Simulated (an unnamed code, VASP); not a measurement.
Two plane-wave programs on Ru

```xyz
2
Lattice="2.6743 0.0000 0.0000 -1.3371 2.3160 0.0000 0.0000 0.0000 4.2260" Properties=species:S:1:pos:R:3 pbc="T T T"
Ru    0.0000    1.5440    1.0565
Ru    1.3371    0.7720    3.1695
```

Alike in both runs: functional LDA; k mesh 15 × 15 × 8; occupations gaussian, width 0.1 eV; no spin polarisation.

The unnamed code relaxed the structure, and its values are those at the end. VASP's run is a single point on that final structure, the one shown.

|  | VASP | unnamed code |
| --- | --- | --- |
| version | VASP 6.6.1 | unnamed code |
| potentials or method | VASP PAW LDA potentials, release 64 (Ru_pv), cutoff 520 eV | scalar-relativistic, plane waves, PAW |
| valence electrons in the cell | 28 | 32 |

```tsv
	VASP	unnamed code	unnamed code less VASP
gap on the k mesh at the Fermi level (eV)	none	none	-
pressure (GPa)	1.0	0.0	-0.96
```

LDA's correlation is that of Perdew and Zunger in VASP and of Perdew and Wang (1992) in the unnamed code. A gap of «none» marks a metal or a gap that the smearing closes. VASP's potentials hold 28 valence electrons a cell and the unnamed code's 32, so a difference there can come from the potentials and not from the codes.

Time and hardware:

- unnamed code: 15 s of wall time on 4 threads of an Intel Xeon Platinum 8259CL (Skylake/Cascade Lake), started by `dft run input.yaml --threads 4 --pin off --max-ram 10240MiB --backend cpu --events-out ev --progress --plain --runs-dir out`.

Each time is that of a single run on a host shared with other jobs, which can slow it. The unnamed code's time covers its whole relaxation, of 4 steps. The unnamed code was a development build. These times show the scale of the cost.
